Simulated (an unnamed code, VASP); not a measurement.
# Ag in VASP and in the unnamed code

The input INCAR:

```
SYSTEM = Ag
  PREC = Accurate
  ENCUT = 500
  EDIFF = 1E-6
  ISMEAR = -1
  SIGMA = 0.1
  LREAL = .FALSE.
  LASPH = .TRUE.
  NELM = 120
  ALGO = Normal
  ISIF = 2
  LWAVE = .FALSE.
  LCHARG = .FALSE.
  GGA = PS
  NBANDS = 12
  GGA_COMPAT = .FALSE.
```

The input KPOINTS:

```
regular mesh
0
G
  17 17 17
  0 0 0
```

POSCAR

```
Ag
1.0
    0.0000000000      1.8924173160      1.8924173160
    1.8924173160      0.0000000000      1.8924173160
    1.8924173160      1.8924173160      0.0000000000
Ag
1
Direct
    0.0000000000      0.0000000000      0.0000000000
```

Input for the unnamed code:

```yaml
crystal:
  lattice:
    - [0.0, 1.892417316, 1.892417316]
    - [1.892417316, 0.0, 1.892417316]
    - [1.892417316, 1.892417316, 0.0]
  atoms:
    - { symbol: Ag, position: [0.0, 0.0, 0.0] }
kpoints:
  mp_grid: { grid: [17, 17, 17] }
scf:
  occupations: { method: fermi_dirac, width: 0.1 }
hamiltonian:
  xc: pbesol
  pseudopotentials: { kind: paw }
output:
  forces: true
  stress: true
  eigenvalues: true
  write_density: true
  write_potential: true
  elf: true
  volumetric_format: npy
```

Change from the starting cell: volume scaled by 0.814, to set the pressure.

Alike in both runs: task single point; functional PBEsol; k mesh 17 × 17 × 17; occupations fermi-dirac, width 0.1 eV; no spin polarisation.

|  | VASP | unnamed code |
| --- | --- | --- |
| version | VASP 6.6.1 | unnamed code |
| potentials or method | VASP PAW PBE potentials, release 64 (Ag) | PAW with the unnamed code's default frozen-core files, scalar-relativistic |
| plane-wave cutoff (eV) | 500 | 420 |
| valence electrons in the cell | 11 | 19 |

VASP gave:

* pressure (GPa): 43.1

What did the unnamed code give for the same quantities?

Pressure (GPa): 43.7.

VASP's potentials were made for PBE, not for PBEsol. Both programs put the cell under a high pressure, so it lies far from rest at this level. VASP's potentials hold 11 valence electrons a cell and the unnamed code's 19, so a difference there can come from the potentials and not from the codes.

Run times:

- unnamed code: 2.7 s of wall time on 1 thread of an Arm Neoverse V2, started by `dft run input.yaml --threads 1 --pin off --max-ram 3584MiB --backend cpu --events-out ev --progress --plain --runs-dir out`.

Each time is that of a single run on a host shared with other jobs, which can slow it. A run may also have computed things that aren't shown. The unnamed code was a development build. These times show the scale of the cost.
